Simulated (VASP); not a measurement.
# Ga4As3P (I-42m) in VASP: single point with PBE

Aim: the single point of Ga4As3P with PBE.

Program: VASP 6.6.1. These are calculated values, not measurements. Logs are shortened: lines on timing, memory, paths and dates and some standing lists are left out, and cuts for length are marked.

### 1 The cell of the first run

Symmetry: I-42m, No. 121, tetragonal system. The conventional cell has a = 5.684 Å, b = 5.684 Å, c = 11.365 Å, α = 90.00°, β = 90.00°, γ = 90.00°. Within 3.2 Å of Ga (site symmetry m) lie 1 P at 2.40 Å and 3 As at 2.48 to 2.49 Å. Within 3.2 Å of P (site symmetry -42m) lie 4 Ga at 2.40 Å. As (site symmetry -4) has 4 Ga at 2.48 Å within 3.3 Å. Within 3.3 Å of As (site symmetry -42m) lie 4 Ga at 2.49 Å.

### 2 Single point, PBE

Contents of INCAR:

```
PREC = Accurate ; ENCUT = 520
EDIFF = 1E-6 ; ISMEAR = 0
SIGMA = 0.02 ; LREAL = F
LASPH = T ; NELM = 60
ALGO = Normal ; ISIF = 2
LWAVE = F ; LCHARG = T
GGA = PE ; LELF = T
LVHAR = T ; NBANDS = 46
```

Contents of KPOINTS:

```
Automatic mesh
0
Gamma
  10 10 10
```

Contents of POSCAR:

```
Ga4As3P
1.0
   -2.8421353562      2.8421353562      5.6824531752
    2.8421353562     -2.8421353562      5.6824531752
    2.8421353562      2.8421353562     -5.6824531752
Ga P As
4 1 3
Direct
    0.1207063913      0.1207063913      0.4868162962
    0.6338900951      0.6338900951      0.5131837038
    0.3661099049      0.8792936087      0.0000000000
    0.8792936087      0.3661099049      0.0000000000
    0.0000000000      0.0000000000      0.0000000000
    0.2500000000      0.7500000000      0.5000000000
    0.7500000000      0.2500000000      0.5000000000
    0.5000000000      0.5000000000      0.0000000000
```

Potentials or basis: VASP PAW PBE potentials, release 64 (Ga_d, P, As).

Launch:

```sh
cat potpaw_PBE.64/Ga_d/POTCAR potpaw_PBE.64/P/POTCAR potpaw_PBE.64/As/POTCAR > POTCAR
mpirun -np 1 vasp_std > vasp.out
```

OUTCAR:

```text
PREC = Accurate
   ENCUT = 520
   EDIFF = 1E-6
   ISMEAR = 0
   LREAL = F
   LASPH = T
   NELM = 60
   ISIF = 2
   GGA = PE

 ion  position               nearest neighbor table
   1  0.121  0.121  0.487-   5 2.40   6 2.48   7 2.48   8 2.49
   2  0.634  0.634  0.513-   5 2.40   6 2.48   7 2.48   8 2.49
   3  0.366  0.879  0.000-   5 2.40   7 2.48   6 2.48   8 2.49
   4  0.879  0.366  0.000-   5 2.40   6 2.48   7 2.48   8 2.49
   5  0.000  0.000  0.000-   1 2.40   2 2.40   3 2.40   4 2.40
   6  0.250  0.750  0.500-   2 2.48   1 2.48   3 2.48   4 2.48
   7  0.750  0.250  0.500-   2 2.48   1 2.48   4 2.48   3 2.48
   8  0.500  0.500  0.000-   2 2.49   3 2.49   4 2.49   1 2.49

  LATTYP: Found a body centered tetragonal cell.
 ALAT       =     5.6842707124
 C/A-ratio  =     1.9993605029

  Lattice vectors:

 A1 = (  -2.8421353562,   2.8421353562,   5.6824531752)
 A2 = (   2.8421353562,  -2.8421353562,   5.6824531752)
 A3 = (   2.8421353562,   2.8421353562,  -5.6824531752)

Analysis of symmetry for initial positions (statically):
=====================================================================
 Subroutine PRICEL returns:
 Original cell was already a primitive cell.

 Routine SETGRP: Setting up the symmetry group for a
 body centered tetragonal supercell.

 Subroutine GETGRP returns: Found  8 space group operations
 (whereof  8 operations were pure point group operations)
 out of a pool of 16 trial point group operations.

The static configuration has the point symmetry D_2d.

Analysis of symmetry for dynamics (positions and initial velocities):
=====================================================================
 Subroutine PRICEL returns:
 Original cell was already a primitive cell.

 Routine SETGRP: Setting up the symmetry group for a
 body centered tetragonal supercell.

 Subroutine GETGRP returns: Found  8 space group operations
 (whereof  8 operations were pure point group operations)
 out of a pool of 16 trial point group operations.

The dynamic configuration has the point symmetry D_2d.

 Subroutine INISYM returns: Found  8 space group operations
 (whereof  8 operations are pure point group operations),
 and found     1 'primitive' translations

----------------------------------------------------------------------------------------

                                     Primitive cell

  volume of cell :     183.6054

  direct lattice vectors                    reciprocal lattice vectors
    -2.842135356  2.842135356  5.682453175     0.000000000  0.175924063  0.087990166
     2.842135356 -2.842135356  5.682453175     0.175924063  0.000000000  0.087990166
     2.842135356  2.842135356 -5.682453175     0.175924063  0.175924063  0.000000000

  length of vectors
     6.960297469  6.960297469  6.960297469     0.196701666  0.196701666  0.248794196

  position of ions in fractional coordinates (direct lattice)
     0.120706391  0.120706391  0.486816296
     0.633890095  0.633890095  0.513183704
     0.366109905  0.879293609  0.000000000
     0.879293609  0.366109905  0.000000000
     0.000000000  0.000000000  0.000000000
     0.250000000  0.750000000  0.500000000
     0.750000000  0.250000000  0.500000000
     0.500000000  0.500000000  0.000000000

  ion indices of the primitive-cell ions
   primitive index   ion index
                 1           1
                 2           2
                 3           3
                 4           4
                 5           5
                 6           6
                 7           7
                 8           8

----------------------------------------------------------------------------------------

 KPOINTS: Automatic mesh

Automatic generation of k-mesh.
 Grid dimensions read from file:
 generate k-points for:   10   10   10

 Generating k-lattice:

  Cartesian coordinates                     Fractional coordinates (reciprocal lattice)
     0.000000000  0.017592406  0.008799017     0.100000000  0.000000000  0.000000000
     0.017592406  0.000000000  0.008799017     0.000000000  0.100000000  0.000000000
     0.017592406  0.017592406  0.000000000     0.000000000  0.000000000  0.100000000

  Length of vectors
     0.019670167  0.019670167  0.024879420

  Shift w.r.t. Gamma in fractional coordinates (k-lattice)
     0.000000000  0.000000000  0.000000000

 Subroutine IBZKPT returns following result:
 ===========================================

 Found    102 irreducible k-points:

 Following reciprocal coordinates:
            Coordinates               Weight
  0.000000  0.000000  0.000000      1.000000
  0.100000  0.000000  0.000000      8.000000
  0.200000  0.000000  0.000000      8.000000
  0.300000 -0.000000  0.000000      8.000000
  0.400000  0.000000  0.000000      8.000000
  0.500000  0.000000  0.000000      4.000000
[... 16 lines left out ...]
  0.300000  0.300000  0.000000      8.000000
  0.400000  0.300000 -0.000000     16.000000
 [... further k-points ...]
   k-points           NKPTS =    102   k-points in BZ     NKDIM =    102   number of bands    NBANDS=     46
   number of dos      NEDOS =    301   number of ions     NIONS =      8
   total plane-waves  NPLWV = 157464
   dimension x,y,z NGX =    54 NGY =   54 NGZ =   54
   dimension x,y,z NGXF=   108 NGYF=  108 NGZF=  108
   ions per type =               4   1   3
   NGX,Y,Z   is equivalent  to a cutoff of  12.90, 12.90, 12.90 a.u.
   NGXF,Y,Z  is equivalent  to a cutoff of  25.80, 25.80, 25.80 a.u.
 SYSTEM =  unknown system
   PREC   = accura    normal or accurate (medium, high low for compatibility)
   ISTART =      0    job   : 0-new  1-cont  2-samecut
   ICHARG =      2    charge: 1-file 2-atom 10-const
   ISPIN  =      1    spin polarized calculation?
   LNONCOLLINEAR =      F non collinear calculations
   LSORBIT =      F    spin-orbit coupling
   LASPH  =      T    aspherical Exc in radial PAW
   ENCUT  =  520.0 eV  38.22 Ry    6.18 a.u.  12.94 12.94 12.94*2*pi/ulx,y,z
   NELM   =     60;   NELMIN=  2; NELMDL= -5     # of ELM steps
   EDIFF  = 0.1E-05   stopping-criterion for ELM
   LREAL  =      F    real-space projection
   EDIFFG = 0.1E-04   stopping-criterion for IOM
   NSW    =      0    number of steps for IOM
   IBRION =     -1    ionic relax: 0-MD 1-quasi-New 2-CG
   NFREE  =      0    steps in history (QN), initial steepest desc. (CG)
   ISIF   =      2    stress and relaxation
   ISYM   =      2    0-nonsym 1-usesym 2-fastsym
   POTIM  = 0.5000    time-step for ionic-motion
   TEBEG  =    0.0;   TEEND  =   0.0 temperature during run
   PSTRESS=    0.0 pullay stress
   NELECT =      72.0000    total number of electrons
   NUPDOWN=      -1.0000    fix difference up-down
   EMIN   =  10.00;   EMAX   =-10.00  energy-range for DOS
   EFERMI =   0.00;   METHOD = LEGACY
   ISMEAR =     0;   SIGMA  =   0.02  broadening in eV -4-tet -1-fermi 0-gaus
   EFERMI_NEDOS =   21; number of points for ismear=-14 and -15
   IALGO  =     38    algorithm
   IMIX   =      4    mixing-type and parameters
     AMIX     =   0.40;   BMIX     =  1.00
     AMIX_MAG =   1.60;   BMIX_MAG =  1.00
  volume/ion in A,a.u.               =      22.95       154.88
  Fermi-wavevector in a.u.,A,eV,Ry     =   1.198277  2.264415 19.536165  1.435868
  Thomas-Fermi vector in A             =   2.334170
   LORBIT       =      0    0 simple, 1 ext, 2 COOP (PROOUT), +10 PAW based schemes
   GGA     = PE    functional components
   LHFCALC =     F    Hartree Fock is set to
   AEXX    =    0.0000 exact exchange contribution
   IVDW    =     0    specifies the selected vdW correction
   LEPSILON=     F    determine dielectric tensor
   LRPA    =     F    only Hartree local field effects (RPA)
 non-spin polarized calculation
 Gauss-broadening in eV      SIGMA  =   0.02
  energy-cutoff  :      520.00
  volume of cell :      183.61
 maximum number of plane-waves:      4981
 NGX is ok and might be reduce to    54

 number of electron      72.0000006 magnetization

 Free energy of the ion-electron system (eV)
  ---------------------------------------------------
  ext. energy  EPLUGINS =         0.00000000
  ---------------------------------------------------
  free energy    TOTEN  =       -33.92202788 eV

  energy without entropy =      -33.92202788  energy(sigma->0) =      -33.92202788

 E-fermi :   3.7893     XC(G=0):  -9.4581

 val. band max:        3.7013626112   @ k =   0.0000   0.0000   0.0000
 cond. band min:       4.2029997947   @ k =   0.0000   0.0000   0.0000
 fundamental gap:      0.5016371835
 Fermi energy:         3.7892686868

 k-point     1 :       0.0000    0.0000    0.0000
  band No.  band energies     occupation
      1     -11.0747      2.00000
      2     -11.0635      2.00000
      3     -11.0604      2.00000
      4     -10.9783      2.00000
      5     -10.9783      2.00000
      6     -10.9783      2.00000
[... 38 lines left out ...]
     45       8.3707      0.00000
     46       8.4219      0.00000

 k-point     2 :       0.1000    0.0000    0.0000
  band No.  band energies     occupation
      1     -11.0731      2.00000
      2     -11.0629      2.00000
      3     -11.0598      2.00000
      4     -10.9817      2.00000
      5     -10.9773      2.00000
      6     -10.9769      2.00000
[... 38 lines left out ...]
     45       8.2282      0.00000
     46       8.6660      0.00000

 k-point     3 :       0.2000    0.0000    0.0000
  band No.  band energies     occupation
      1     -11.0690      2.00000
      2     -11.0611      2.00000
      3     -11.0575      2.00000
      4     -10.9912      2.00000
      5     -10.9746      2.00000
      6     -10.9733      2.00000
[... 38 lines left out ...]
     45       8.2332      0.00000
     46       8.8732      0.00000

 k-point     4 :       0.3000   -0.0000    0.0000
  band No.  band energies     occupation
      1     -11.0637      2.00000
      2     -11.0584      2.00000
      3     -11.0527      2.00000
      4     -11.0044      2.00000
      5     -10.9703      2.00000
      6     -10.9683      2.00000
[... 920 lines left out ...]
     45       8.0165      0.00000
     46       8.6566      0.00000

 k-point    23 :       0.3000    0.3000    0.0000
  band No.  band energies     occupation
      1     -11.0544      2.00000
      2     -11.0539      2.00000
      3     -11.0487      2.00000
      4     -11.0231      2.00000
      5     -10.9656      2.00000
      6     -10.9653      2.00000
[... 38 lines left out ...]
     45       8.4427      0.00000
     46       9.4197      0.00000

 k-point    24 :       0.4000    0.3000   -0.0000
  band No.  band energies     occupation
      1     -11.0532      2.00000
      2     -11.0489      2.00000
      3     -11.0441      2.00000
      4     -11.0318      2.00000
      5     -10.9636      2.00000
      6     -10.9626      2.00000
[... 38 lines left out ...]
     45       8.5148      0.00000
     46       9.2062      0.00000

 [... further k-points ...]

------------------------ aborting loop because EDIFF is reached ----------------------------------------

  FORCE on cell =-STRESS in cart. coord.  units (eV):
  Direction    XX          YY          ZZ          XY          YZ          ZX
  --------------------------------------------------------------------------------------
  -------------------------------------------------------------------------------------
  Total        0.1880993      0.1880993      0.1908526      0.0000000     -0.0000000      0.0000000
  in kB        1.6413919      1.6413919      1.6654184      0.0000000     -0.0000000      0.0000000
  external PRESSURE =       1.6494007 kB  Pullay stress =       0.0000000 kB

 VOLUME and BASIS-vectors are now :
 -----------------------------------------------------------------------------
  energy-cutoff  :      520.00
  volume of cell :      183.61
      direct lattice vectors                 reciprocal lattice vectors
    -2.842135356  2.842135356  5.682453175     0.000000000  0.175924063  0.087990166
     2.842135356 -2.842135356  5.682453175     0.175924063  0.000000000  0.087990166
     2.842135356  2.842135356 -5.682453175     0.175924063  0.175924063  0.000000000

 POSITION                                       TOTAL-FORCE (eV/Angst)
 -----------------------------------------------------------------------------------
      1.38360      1.38360     -1.39449        -0.007259     -0.007259      0.006744
      1.45854      1.45854      4.28796         0.007259      0.007259      0.006744
      1.45854     -1.45854      7.07695         0.007259     -0.007259     -0.006744
     -1.45854      1.45854      7.07695        -0.007259      0.007259     -0.006744
      0.00000      0.00000      0.00000         0.000000      0.000000      0.000000
      2.84214      0.00000      2.84123         0.000000      0.000000      0.000000
      0.00000      2.84214      2.84123         0.000000      0.000000      0.000000
      0.00000      0.00000      5.68245         0.000000      0.000000      0.000000
 -----------------------------------------------------------------------------------
    total drift:                                0.000009      0.000009      0.000001

  FREE ENERGIE OF THE ION-ELECTRON SYSTEM (eV)
  ---------------------------------------------------
  free  energy   TOTEN  =       -33.9220278810 eV

  energy  without entropy=      -33.9220278810  energy(sigma->0) =      -33.92202788
```

Wall time 28 min (1 thread of Oxide Virtual Turin-like, shared host); peak memory 0.85 GiB.

What came out:

```yaml
Free_energy: -33.9220 eV
Pressure: 0.2 GPa
Largest_force: 0.012 eV/Å
Band_gap_on_the_k_mesh: 0.50 eV
```

Forces on the atoms (eV/Å):
```
Ga  -0.007 -0.007  0.007
Ga   0.007  0.007  0.007
Ga   0.007 -0.007 -0.007
Ga  -0.007  0.007 -0.007
P    0.000  0.000  0.000
As   0.000  0.000  0.000
As   0.000  0.000  0.000
As   0.000  0.000  0.000
```

Caveat: semilocal functionals underestimate gaps, and a narrow one can read as zero.
